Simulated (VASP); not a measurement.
# TeWO in VASP: single point with HSE06

Aim: the single point of TeWO with HSE06.

Program: VASP 6.6.1. These are calculated values, not measurements. Logs are shortened: lines on timing, memory, paths and dates and some standing lists are left out, and cuts for length are marked.

**1. The cell of the first run**

The cell holds a slab with vacuum, 3 atoms: a = 3.236 Å, b = 3.236 Å, c = 30.645 Å, α = 90.00°, β = 90.00°, γ = 120.00°.

**2. Single point, HSE06 (strain +2.0%)**

POSCAR reads:

```
TeWO
1.0
    3.2364177239      0.0000000000      0.0000000000
   -1.6182088620      2.8028199662      0.0000000000
    0.0000000000      0.0000000000     30.6454919224
W O Te
1 1 1
Direct
    0.3333333333      0.6666666667      0.3033553235
    0.6666666667      0.3333333333      0.3373416327
    0.6666666667      0.3333333333      0.2403461697
```

INCAR.step1 reads:

```
SYSTEM = TeWO
PREC = Accurate
ENCUT = 520
EDIFF = 1E-5
ISMEAR = 0
SIGMA = 0.01
LREAL = .FALSE.
LASPH = .TRUE.
NELM = 120
ALGO = Normal
ISIF = 2
LWAVE = .TRUE.
LDIPOL = .TRUE.
IDIPOL = 3
DIPOL = 0.5 0.5 0.294
GGA = PE
NBANDS = 20
GGA_COMPAT = .FALSE.
NELMDL = -8
```

INCAR.step2 reads:

```
SYSTEM = TeWO
PREC = Accurate
ENCUT = 520
EDIFF = 1E-6
ISMEAR = 0
SIGMA = 0.01
LREAL = .FALSE.
LASPH = .TRUE.
NELM = 120
ALGO = Normal
ISIF = 2
LWAVE = .FALSE.
LCHARG = .TRUE.
LDIPOL = .TRUE.
IDIPOL = 3
DIPOL = 0.5 0.5 0.294
GGA = PE
LHFCALC = .TRUE.
HFSCREEN = 0.2079
PRECFOCK = Normal
LELF = .TRUE.
LVHAR = .TRUE.
LVACPOTAV = .TRUE.
ISTART = 1
NBANDS = 20
GGA_COMPAT = .FALSE.
```

KPOINTS reads:

```
regular mesh
0
G
  6 6 1
  0 0 0
```

Potentials or basis: VASP PAW PBE potentials, release 64 (W_sv, O, Te).

Command:

```console
$ cat potpaw_PBE.64/W_sv/POTCAR potpaw_PBE.64/O/POTCAR potpaw_PBE.64/Te/POTCAR > POTCAR
$ cp INCAR.step1 INCAR
$ mpirun -np 1 vasp_std > vasp.out
$ cp INCAR.step2 INCAR
$ mpirun -np 1 vasp_std > vasp.out
```

OUTCAR:

```text
SYSTEM = TeWO
   PREC = Accurate
   ENCUT = 520
   EDIFF = 1E-6
   ISMEAR = 0
   LREAL = .FALSE.
   LASPH = .TRUE.
   NELM = 120
   ISIF = 2
   GGA = PE
   LHFCALC = .TRUE.
   HFSCREEN = 0.2079
   PRECFOCK = Normal
   ISTART = 1

 ion  position               nearest neighbor table
   1  0.333  0.667  0.303-   2 2.14   2 2.14   2 2.14   3 2.69   3 2.69   3 2.69
   2  0.667  0.333  0.337-   1 2.14   1 2.14   1 2.14
   3  0.667  0.333  0.240-   1 2.69   1 2.69   1 2.69

  LATTYP: Found a hexagonal cell.
 ALAT       =     3.2364177239
 C/A-ratio  =     9.4689544233

  Lattice vectors:

 A1 = (   3.2364177239,   0.0000000000,   0.0000000000)
 A2 = (  -1.6182088620,   2.8028199662,   0.0000000000)
 A3 = (   0.0000000000,   0.0000000000,  30.6454919224)

Analysis of symmetry for initial positions (statically):
=====================================================================
 Subroutine PRICEL returns:
 Original cell was already a primitive cell.

 Routine SETGRP: Setting up the symmetry group for a
 hexagonal supercell.

 Subroutine GETGRP returns: Found  6 space group operations
 (whereof  6 operations were pure point group operations)
 out of a pool of 24 trial point group operations.

The static configuration has the point symmetry C_3v.

Analysis of symmetry for dynamics (positions and initial velocities):
=====================================================================
 Subroutine PRICEL returns:
 Original cell was already a primitive cell.

 Routine SETGRP: Setting up the symmetry group for a
 hexagonal supercell.

 Subroutine GETGRP returns: Found  6 space group operations
 (whereof  6 operations were pure point group operations)
 out of a pool of 24 trial point group operations.

The dynamic configuration has the point symmetry C_3v.

 Subroutine INISYM returns: Found  6 space group operations
 (whereof  6 operations are pure point group operations),
 and found     1 'primitive' translations

----------------------------------------------------------------------------------------

                                     Primitive cell

  volume of cell :     277.9882

  direct lattice vectors                    reciprocal lattice vectors
     3.236417724  0.000000000  0.000000000     0.308983600  0.178391765  0.000000000
    -1.618208862  2.802819966  0.000000000     0.000000000  0.356783529  0.000000000
     0.000000000  0.000000000 30.645491922     0.000000000  0.000000000  0.032631227

  length of vectors
     3.236417724  3.236417724 30.645491922     0.356783529  0.356783529  0.032631227

  position of ions in fractional coordinates (direct lattice)
     0.333333333  0.666666667  0.303355323
     0.666666667  0.333333333  0.337341633
     0.666666667  0.333333333  0.240346170

  ion indices of the primitive-cell ions
   primitive index   ion index
                 1           1
                 2           2
                 3           3

----------------------------------------------------------------------------------------

 KPOINTS: regular mesh

Automatic generation of k-mesh.
 Grid dimensions read from file:
 generate k-points for:    6    6    1

 Generating k-lattice:

  Cartesian coordinates                     Fractional coordinates (reciprocal lattice)
     0.051497267  0.029731961  0.000000000     0.166666667  0.000000000  0.000000000
     0.000000000  0.059463922  0.000000000     0.000000000  0.166666667  0.000000000
     0.000000000  0.000000000  0.032631227     0.000000000  0.000000000  1.000000000

  Length of vectors
     0.059463922  0.059463922  0.032631227

  Shift w.r.t. Gamma in fractional coordinates (k-lattice)
     0.000000000  0.000000000  0.000000000

 Subroutine IBZKPT returns following result:
 ===========================================

 Found      7 irreducible k-points:

 Following reciprocal coordinates:
            Coordinates               Weight
  0.000000  0.000000  0.000000      1.000000
  0.166667 -0.000000  0.000000      6.000000
  0.333333  0.000000  0.000000      6.000000
  0.500000 -0.000000  0.000000      3.000000
  0.166667  0.166667  0.000000      6.000000
  0.333333  0.166667  0.000000     12.000000
  0.333333  0.333333  0.000000      2.000000
   k-points           NKPTS =      7   k-points in BZ     NKDIM =     36   number of bands    NBANDS=     20
   number of dos      NEDOS =    301   number of ions     NIONS =      3
   total plane-waves  NPLWV = 138240
   dimension x,y,z NGX =    24 NGY =   24 NGZ =  240
   dimension x,y,z NGXF=    48 NGYF=   48 NGZF=  480
   ions per type =               1   1   1
   NGX,Y,Z   is equivalent  to a cutoff of  12.33, 12.33, 13.02 a.u.
   NGXF,Y,Z  is equivalent  to a cutoff of  24.66, 24.66, 26.04 a.u.
 SYSTEM =  TeWO
   PREC   = accura    normal or accurate (medium, high low for compatibility)
   ISTART =      1    job   : 0-new  1-cont  2-samecut
   ICHARG =      0    charge: 1-file 2-atom 10-const
   ISPIN  =      1    spin polarized calculation?
   LNONCOLLINEAR =      F non collinear calculations
   LSORBIT =      F    spin-orbit coupling
   LASPH  =      T    aspherical Exc in radial PAW
   ENCUT  =  520.0 eV  38.22 Ry    6.18 a.u.   6.02  6.02 56.98*2*pi/ulx,y,z
   NELM   =    120;   NELMIN=  2; NELMDL=  0     # of ELM steps
   EDIFF  = 0.1E-05   stopping-criterion for ELM
   LREAL  =      F    real-space projection
   EDIFFG = 0.1E-04   stopping-criterion for IOM
   NSW    =      0    number of steps for IOM
   IBRION =     -1    ionic relax: 0-MD 1-quasi-New 2-CG
   NFREE  =      0    steps in history (QN), initial steepest desc. (CG)
   ISIF   =      2    stress and relaxation
   ISYM   =      3    0-nonsym 1-usesym 2-fastsym
   POTIM  = 0.5000    time-step for ionic-motion
   TEBEG  =    0.0;   TEEND  =   0.0 temperature during run
   PSTRESS=    0.0 pullay stress
   NELECT =      26.0000    total number of electrons
   NUPDOWN=      -1.0000    fix difference up-down
   EMIN   =  10.00;   EMAX   =-10.00  energy-range for DOS
   EFERMI =   0.00;   METHOD = LEGACY
   ISMEAR =     0;   SIGMA  =   0.01  broadening in eV -4-tet -1-fermi 0-gaus
   EFERMI_NEDOS =   21; number of points for ismear=-14 and -15
   IALGO  =     38    algorithm
   IMIX   =      1    mixing-type and parameters
     AMIX     =   0.40;   BMIX     =  1.00
     AMIX_MAG =   1.60;   BMIX_MAG =  1.00
  volume/ion in A,a.u.               =      92.66       625.32
  Fermi-wavevector in a.u.,A,eV,Ry     =   0.743117  1.404287  7.513447  0.552223
  Thomas-Fermi vector in A             =   1.838156
   LORBIT       =      0    0 simple, 1 ext, 2 COOP (PROOUT), +10 PAW based schemes
   GGA     = PE    functional components
   LHFCALC =     T    Hartree Fock is set to
   PRECFOCK=normal    Normal, Fast or Accurate (Low or Medium for compatibility)
   ENCUT4O =  -1.0   cutoff for four orbital integrals eV
   NKREDX  =     1    reduce k-point grid by
   NKREDY  =     1    reduce k-point grid by
   NKREDZ  =     1    reduce k-point grid by
   AEXX    =    0.2500 exact exchange contribution
   HFSCREEN=    0.2079 screening length (either q_TF or 0.3 A-1)
   HFSCREENC=   0.2079 screening length for correlation (either q_TF or 0.3 A-1)
   ENCUTFOCK=  -1.0 apply spherical cutoff to Coloumb kernel
   IVDW    =     0    specifies the selected vdW correction
   LEPSILON=     F    determine dielectric tensor
   LRPA    =     F    only Hartree local field effects (RPA)
 non-spin polarized calculation
 Gauss-broadening in eV      SIGMA  =   0.01
  energy-cutoff  :      520.00
  volume of cell :      277.99
 maximum number of plane-waves:      7578
  NGX = 20; NGY = 20; NGZ =180

 number of electron      26.0000007 magnetization

 dipolmoment           0.000000      0.000000      0.114397 electrons x Angstroem

 Free energy of the ion-electron system (eV)
  ---------------------------------------------------
  ext. energy  EPLUGINS =         0.00000000
  ---------------------------------------------------
  free energy    TOTEN  =       -27.66593441 eV

  energy without entropy =      -27.66593441  energy(sigma->0) =      -27.66593441

 E-fermi :  -2.2622     XC(G=0):  -2.1357

 val. band max:       -2.3883323349   @ k =   0.0000   0.0000   0.0000
 cond. band min:      -1.3381019834   @ k =   0.3333   0.3333   0.0000
 fundamental gap:      1.0502303515
 Fermi energy:        -2.2621700099

 k-point     1 :       0.0000    0.0000    0.0000
  band No.  band energies     occupation
      1     -81.7451      2.00000
      2     -44.5521      2.00000
      3     -44.2510      2.00000
      4     -44.2510      2.00000
      5     -24.0001      2.00000
      6     -18.3289      2.00000
[... 12 lines left out ...]
     19       1.8849      0.00000
     20       1.8849      0.00000

 k-point     2 :       0.1667   -0.0000    0.0000
  band No.  band energies     occupation
      1     -81.7408      2.00000
      2     -44.5365      2.00000
      3     -44.3431      2.00000
      4     -44.2714      2.00000
      5     -23.8757      2.00000
      6     -17.8635      2.00000
[... 12 lines left out ...]
     19       1.7323      0.00000
     20       2.3774      0.00000

 k-point     3 :       0.3333    0.0000    0.0000
  band No.  band energies     occupation
      1     -81.7321      2.00000
      2     -44.5257      2.00000
      3     -44.5017      2.00000
      4     -44.3118      2.00000
      5     -23.6647      2.00000
      6     -16.5374      2.00000
[... 12 lines left out ...]
     19       3.3074      0.00000
     20       3.9591      0.00000

 k-point     4 :       0.5000   -0.0000    0.0000
  band No.  band energies     occupation
      1     -81.7277      2.00000
      2     -44.6118      2.00000
      3     -44.4873      2.00000
      4     -44.3319      2.00000
      5     -23.5777      2.00000
      6     -15.3669      2.00000
[... 12 lines left out ...]
     19       4.0466      0.00000
     20       4.9455      0.00000

 k-point     5 :       0.1667    0.1667    0.0000
  band No.  band energies     occupation
      1     -81.7343      2.00000
      2     -44.5131      2.00000
      3     -44.4608      2.00000
      4     -44.3192      2.00000
      5     -23.7112      2.00000
      6     -16.9539      2.00000
[... 12 lines left out ...]
     19       2.8009      0.00000
     20       3.5014      0.00000

 k-point     6 :       0.3333    0.1667    0.0000
  band No.  band energies     occupation
      1     -81.7278      2.00000
      2     -44.5659      2.00000
      3     -44.4876      2.00000
      4     -44.3790      2.00000
      5     -23.5715      2.00000
      6     -15.4884      2.00000
[... 12 lines left out ...]
     19       4.3233      0.00000
     20       4.9375      0.00000

 k-point     7 :       0.3333    0.3333    0.0000
  band No.  band energies     occupation
      1     -81.7256      2.00000
      2     -44.5173      2.00000
      3     -44.4824      2.00000
      4     -44.4799      2.00000
      5     -23.5250      2.00000
      6     -14.7959      2.00000
[... 12 lines left out ...]
     19       5.5093      0.00000
     20       6.7824      0.00000

------------------------ aborting loop because EDIFF is reached ----------------------------------------

  FORCE on cell =-STRESS in cart. coord.  units (eV):
  Direction    XX          YY          ZZ          XY          YZ          ZX
  --------------------------------------------------------------------------------------
  -------------------------------------------------------------------------------------
  Total       -3.1265402     -3.1265402     -0.8657566      0.0000000      0.0000000      0.0000000
  in kB      -18.0197280    -18.0197280     -4.9897643      0.0000000      0.0000000      0.0000000
  external PRESSURE =     -13.6764068 kB  Pullay stress =       0.0000000 kB

 VOLUME and BASIS-vectors are now :
 -----------------------------------------------------------------------------
  energy-cutoff  :      520.00
  volume of cell :      277.99
      direct lattice vectors                 reciprocal lattice vectors
     3.236417724  0.000000000  0.000000000     0.308983600  0.178391765  0.000000000
    -1.618208862  2.802819966  0.000000000     0.000000000  0.356783529  0.000000000
     0.000000000  0.000000000 30.645491922     0.000000000  0.000000000  0.032631227

 POSITION                                       TOTAL-FORCE (eV/Angst)
 -----------------------------------------------------------------------------------
     -0.00000      1.86855      9.29647        -0.000000     -0.000000     -0.166850
      1.61821      0.93427     10.33800         0.000000      0.000000     -0.167449
      1.61821      0.93427      7.36553         0.000000     -0.000000      0.334299
 -----------------------------------------------------------------------------------
    total drift:                                0.000000     -0.000001      0.001060

  FREE ENERGIE OF THE ION-ELECTRON SYSTEM (eV)
  ---------------------------------------------------
  free  energy   TOTEN  =       -27.6659344071 eV

  energy  without entropy=      -27.6659344071  energy(sigma->0) =      -27.66593441

 vacuum level on the upper side and lower side of the slab         3.650         1.347
```

Wall time 53 min (1 thread of Intel Xeon Platinum 8259CL at 2.50GHz (Skylake/Cascade Lake), shared host); peak memory 0.56 GiB.

Results:

```
Free energy            : -27.6659 eV
Largest force          : 0.334 eV/Å
Band gap on the k mesh : 1.05 eV (least direct gap 2.44 eV)
```

Forces in eV/Å, atoms in the order of the input:
```
W    0.000  0.000 -0.167
O    0.000  0.000 -0.167
Te   0.000  0.000  0.334
```

Levels at points of the mesh, in eV from the valence-band top:
| k point | band 10 | band 11 | band 12 | band 13 | band 14 | band 15 | band 16 | band 17 |
| --- | --- | --- | --- | --- | --- | --- | --- | --- |
| (0.00, 0.00, 0.00) | -4.80 | -1.61 | -1.61 | 0.00 | 2.65 | 2.65 | 2.77 | 3.51 |
| (0.50, 0.00, 0.00) | -5.76 | -3.50 | -2.07 | -1.47 | 1.22 | 2.38 | 2.94 | 4.43 |

Caveat: the cell differs from its parent crystal (strain +2.0%); the PAW data sets were made with another functional, which shifts forces and pressure a little; spin-orbit coupling is left out, which moves the levels of the heavy elements.
